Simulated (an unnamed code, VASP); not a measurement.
# Two plane-wave programs on Cs

INCAR

```
SYSTEM = Cs
PREC = Accurate
ENCUT = 520
EDIFF = 1E-6
ISMEAR = -1
SIGMA = 0.1
LREAL = .False.
LASPH = .True.
NELM = 80
ALGO = Normal
ISIF = 2
LWAVE = .False.
LCHARG = .False.
NBANDS = 10
```

Contents of KPOINTS:

```
Automatic mesh
0
Gamma
  8 8 8
  0 0 0
```

Contents of POSCAR:

```
Cs
1.0
   -2.8840810378      2.8840810378      2.8840810378
    2.8840810378     -2.8840810378      2.8840810378
    2.8840810378      2.8840810378     -2.8840810378
Cs
1
Direct
    0.0000000000      0.0000000000      0.0000000000
```

Input for the unnamed code:

```yaml
crystal:
  lattice:
    - [-2.8840810378, 2.8840810378, 2.8840810378]
    - [2.8840810378, -2.8840810378, 2.8840810378]
    - [2.8840810378, 2.8840810378, -2.8840810378]
  atoms:
    - { symbol: Cs, position: [0.0, 0.0, 0.0] }
hamiltonian:
  xc: lda
  pseudopotentials:
    kind: paw
    paw:
      Cs: "pseudopotentials/Cs.paw"
basis:
  ecutwfc: 420
  fft_grid_basis: typed
kpoints:
  mp_grid: { grid: [8, 8, 8], shift: [0, 0, 0] }
magnetization:
  spin_polarized: false
scf:
  occupations: { method: fermi_dirac, width: 0.1 }
  lower_state_search: "off"
output:
  stress: true
```

Alike in both runs: task single point; functional LDA; k mesh 8 × 8 × 8; occupations fermi-dirac, width 0.1 eV; no spin polarisation.

|  | VASP | unnamed code |
| --- | --- | --- |
| version | VASP 6.6.1 | unnamed code |
| potentials or method | VASP PAW LDA potentials, release 64 (Cs_sv), cutoff 520 eV | plane waves (420 eV) with PAW, scalar-relativistic |
| valence electrons in the cell | 9 | 9 |

```csv
,VASP,unnamed code,unnamed code less VASP
pressure (GPa),0.0,0.0,+0.01
```

LDA's correlation is that of Perdew and Zunger in VASP and of Perdew and Wang (1992) in the unnamed code.

Neither program's run includes spin-orbit coupling.

Time and hardware:

|  | unnamed code | VASP |
| --- | --- | --- |
| wall time | 0.74 s | not given |
| run on | 2 threads | 1 core |
| processor | Arm Neoverse V2 | Intel Xeon 6975P-C |
| launch command | `dft run input.yaml --threads 2 --pin off --max-ram 5120MiB --backend cpu --events-out ev --progress --plain --runs-dir out` | `mpirun -np 1 vasp_std > vasp.out` |

Each time is that of a single run on a shared host, so it is rough. A run may also have computed things that aren't shown. The unnamed code was a development build. These times show the scale of the cost.
